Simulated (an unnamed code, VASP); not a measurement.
**Two plane-wave programs on HfN**

```
CELL_PARAMETERS angstrom
3.14430 0.00000 0.00000
-1.57215 2.72304 0.00000
0.00000 0.00000 5.42524
ATOMIC_POSITIONS crystal
Hf 0.66667 0.33333 0.75000
Hf 0.33333 0.66667 0.25000
N 0.00000 0.00000 0.00000
N 0.00000 0.00000 0.50000
```

Alike in both runs: functional r2SCAN; k mesh 18 × 18 × 8; occupations gaussian, width 0.1 eV; no spin polarisation.

The unnamed code relaxed the structure, and its values are those at the end. VASP's run is a single point on that final structure, the one shown.

```csv
,VASP,unnamed code
version,VASP 6.6.1,unnamed code
potentials or method,"VASP PAW PBE potentials, release 64 (Hf_pv, N)","scalar-relativistic, plane waves, PAW"
plane-wave cutoff (eV),520,500
valence electrons in the cell,30,62
```

|  | VASP | unnamed code | unnamed code less VASP |
| --- | --- | --- | --- |
| gap on the k mesh at the Fermi level (eV) | none | none | - |
| pressure (GPa) | -2.6 | 0.0 | +2.57 |

VASP's potentials were made for PBE, not for r2SCAN. A gap of «none» marks a metal or a gap that the smearing closes. VASP's potentials hold 30 valence electrons a cell and the unnamed code's 62, so a difference there can come from the potentials and not from the codes.

Spin-orbit coupling is off throughout.

Time and hardware:

- unnamed code: 98 s of wall time on 1 thread of an Intel Xeon Platinum 8488C (Sapphire Rapids), started by `dft run input.yaml --threads 1 --pin off --max-ram 2560MiB --backend cpu --events-out ev --progress --plain --runs-dir out`.

Each run was timed once on a shared host, so it is rough. The unnamed code's time covers its whole relaxation, of 4 steps. The unnamed code was a development build. These times show the scale of the cost.
